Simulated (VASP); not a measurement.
Input of a VASP 6.6.1 run:

Contents of INCAR:

```
SYSTEM = InSe
PREC     = Accurate       ! precision mode
ENCUT    = 520            ! plane-wave cutoff, eV
EDIFF    = 1E-6           ! SCF threshold, eV
ISMEAR   = 0              ! smearing method
SIGMA    = 0.013000000000000001 ! smearing width, eV
LREAL    = .FALSE.        ! projectors in reciprocal space
LASPH    = .TRUE.         ! aspherical terms in the spheres
NELM     = 80             ! most SCF steps
ALGO     = Normal         ! electronic algorithm
ISIF     = 2              ! what is computed and relaxed
LWAVE    = .FALSE.        ! write WAVECAR
LCHARG   = .FALSE.        ! write CHGCAR
GGA      = PE             ! functional
NBANDS   = 27             ! bands
```

Contents of KPOINTS:

```
regular mesh
0
G
  8 8 8
  0 0 0
```

File POSCAR:

```
InSe
1.0
    2.0000000000      1.1547005384      8.4400000000
   -2.0000000000      1.1547005384      8.4400000000
    0.0000000000     -2.3094010768      8.4400000000
In Se
2 2
Direct
    0.8886000000      0.8886000000      0.8886000000
    0.0000000000      0.0000000000      0.0000000000
    0.1719000000      0.1719000000      0.1719000000
    0.3835000000      0.3835000000      0.3835000000
```

Potentials or basis: VASP PAW PBE potentials, release 64 (In_d, Se).

Run with:

```bash
$ cat potpaw_PBE.64/In_d/POTCAR potpaw_PBE.64/Se/POTCAR > POTCAR
$ mpirun -np 1 vasp_std > vasp.out
```

Question: What does it give for the largest force?

Answer: 0.381 eV/Å.

Question: Predict the pressure.

Answer: 2.8 GPa.

Question: What does it give for the band gap on the k mesh?

Answer: 0.43 eV.

Stress tensor (GPa, compression positive):
```
3.19 0.00 0.00
0.00 3.19 0.00
0.00 0.00 1.98
```

Caveat: spin-orbit coupling is left out, which moves the levels of the heavy elements. As with any semilocal functional, this PBE gap is likely too small.

Time and hardware: the PBE single point behind this (4 atoms in its input) took 11 min of wall time on one MPI rank of AMD EPYC 9R45 (Zen 5). The host was shared with other jobs.
